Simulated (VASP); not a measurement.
**Ta2O5: single point with LDA**

The system is Ta2O5.

```
CELL_PARAMETERS angstrom
-2.72390 2.72390 4.60900
2.72390 -2.72390 4.60900
2.72390 2.72390 -4.60900
ATOMIC_POSITIONS crystal
Ta 0.19637 0.19637 0.00000
Ta 0.80363 0.80363 0.00000
O 0.00000 0.00000 0.00000
O 0.50000 0.00000 0.00000
O 0.00000 0.50000 0.00000
O 0.00000 0.00000 0.50000
O 0.50000 0.50000 0.50000
```

- Program: VASP 6.6.1
- Task: single point
- Functional: LDA
- Potentials or basis: VASP PAW LDA potentials, release 64 (Ta_pv, O)
- Cutoff: 600 eV
- k mesh: 8 × 8 × 8
- Occupations: gaussian, width 0.05 eV
- Spin: no spin polarisation
- Dipole correction: no
- Further INCAR settings: ALGO = Normal; EDIFF = 1e-06; NBANDS = 35

```yaml
Pressure: -9.4 GPa
Largest_force: 4.174 eV/Å
Band_gap_on_the_k_mesh: 1.39 eV
```

Forces on the atoms (eV/Å):
```
Ta   0.000  0.000  4.174
Ta   0.000  0.000 -4.174
O    0.000  0.000  0.000
O    0.000  0.000  0.000
O    0.000  0.000  0.000
O    0.000  0.000  0.000
O    0.000  0.000  0.000
```

Stress tensor (GPa, compression positive):
```
-17.38   0.00   0.00
  0.00 -17.38   0.00
  0.00   0.00   6.70
```

Levels at points of the mesh, in eV from the valence-band top:
```tsv
k point	band 23	band 24	band 25	band 26	band 27	band 28	band 29	band 30
(0.00, 0.00, 0.00)	-1.31	-1.06	-1.06	0.00	1.39	1.56	1.56	2.54
(0.50, 0.00, 0.00)	-2.47	-1.90	-0.73	-0.72	2.59	3.11	3.61	3.63
(0.50, 0.50, 0.00)	-2.12	-1.98	-1.97	-1.94	1.62	3.68	3.83	4.08
(0.50, 0.50, 0.50)	-1.38	-1.10	-1.10	0.00	1.55	3.73	3.73	4.35
```

It took 9.4 min on 1 thread of Oxide Virtual Turin-like Processor (shared host), peak memory 0.4 GiB.

Caveat: the stress differs along the axes, from -17 to 7 GPa; spin-orbit coupling is left out, which moves the levels of the heavy elements; forces of over 1 eV/Å act on the atoms, so gaps and moduli don't describe the material at rest. A k mesh can miss the band edges.
